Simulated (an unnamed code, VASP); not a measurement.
# Two plane-wave programs on Al2Ru

```xyz
6
Lattice="3.0282 0.0000 0.0000 0.0000 3.0282 0.0000 0.0000 0.0000 8.1916" Properties=species:S:1:pos:R:3 pbc="T T T"
Al    1.5141    1.5141    1.3160
Al    0.0000    0.0000    2.7798
Al    0.0000    0.0000    5.4119
Al    1.5141    1.5141    6.8756
Ru    0.0000    0.0000    0.0000
Ru    1.5141    1.5141    4.0958
```

Change from the starting cell: equal strain along all axes, cell held, atoms relaxed: -3.0 %.

Alike in both runs: functional r2SCAN; k mesh 12 × 12 × 4; occupations gaussian, width 0.1 eV; no spin polarisation.

The unnamed code relaxed the structure, and its values are those at the end. VASP's run is a single point on that final structure, the one shown.

```csv
,VASP,unnamed code
version,VASP 6.6.1,unnamed code
potentials or method,"VASP PAW PBE potentials, release 64 (Al, Ru_pv)","scalar-relativistic, plane waves, PAW"
plane-wave cutoff (eV),520,500
valence electrons in the cell,40,44
```

|  | VASP | unnamed code | unnamed code less VASP |
| --- | --- | --- | --- |
| gap on the k mesh at the Fermi level (eV) | none | none | - |
| pressure (GPa) | 20.4 | 20.4 | +0.02 |
| rms of the force components (eV/Å) | 0.011 | 0.002 | -0.0089 |

VASP's potentials were made for PBE, not for r2SCAN. A gap of «none» marks a metal or a gap that the smearing closes. VASP's potentials hold 40 valence electrons a cell and the unnamed code's 44, so a difference there can come from the potentials and not from the codes. The unnamed code's warnings: stress scf threshold loose.

Time and hardware:

|  | unnamed code | VASP |
| --- | --- | --- |
| wall time | 68 s | not given |
| run on | 1 thread | 1 core |
| processor | Intel Xeon Platinum 8375C (Ice Lake) | Intel Xeon 6975P-C (Granite Rapids) |
| launch command | `dft run input.yaml --threads 1 --pin off --max-ram 2560MiB --backend cpu --events-out ev --progress --plain --runs-dir out` | `mpirun -np 1 vasp_std > vasp.out` |

Each time is that of a single run on a host shared with other jobs, which can slow it. The unnamed code's time covers its whole relaxation, of 3 steps. The unnamed code was a development build.
